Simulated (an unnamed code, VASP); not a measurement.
**One calculation of CdF2, two programs**

```
CELL_PARAMETERS angstrom
3.22654 0.00483 -0.00785
1.60690 2.79582 -0.02475
0.52725 0.35542 5.56371
ATOMIC_POSITIONS crystal
Cd 0.50000 0.50000 0.00000
F 0.81122 0.80979 0.21285
F 0.18878 0.19021 0.78715
```

Alike in both runs: task single point; functional PBE; k mesh 6 × 6 × 4; occupations gaussian, width 0.1 eV; no spin polarisation.

|  | VASP | unnamed code |
| --- | --- | --- |
| version | VASP 6.6.1 | unnamed code |
| potentials or method | VASP PAW PBE potentials, release 64 (Cd, F), cutoff 520 eV | scalar-relativistic, plane waves, PAW |
| valence electrons in the cell | 26 | 34 |

```csv
,VASP,unnamed code,unnamed code less VASP
gap on the k mesh at the Fermi level (eV),3.57,3.61,+0.038
least direct gap on the mesh (eV),3.58,3.62,+0.038
pressure (GPa),10.5,9.4,-1.06
"traceless stress, the component that is largest in VASP (GPa)",-7.99,-7.62,+0.372
rms of the force components (eV/Å),0.175,0.116,-0.0596
```

Atom by atom the forces differ by 0.060 eV/Å (rms over components). With one functional, cell and mesh, what is left measures potentials, basis and numerics. VASP's potentials hold 26 valence electrons a cell and the unnamed code's 34, so a difference there can come from the potentials and not from the codes.

Run times:

|  | VASP | unnamed code |
| --- | --- | --- |
| wall time | not given | 1.5 s |
| run on | 1 core | 1 thread |
| processor | Intel Xeon Platinum 8375C (Ice Lake) | not recorded |
| launch command | `mpirun -np 1 vasp_std > vasp.out` | `dft run input.yaml --threads 1 --pin off --max-ram 1331MiB --backend cpu --events-out ev --progress --plain --runs-dir out` |

Each run was timed once on a shared host, so it is rough. A run may also have computed things that aren't shown. The unnamed code was a development build. These times show the scale of the cost.
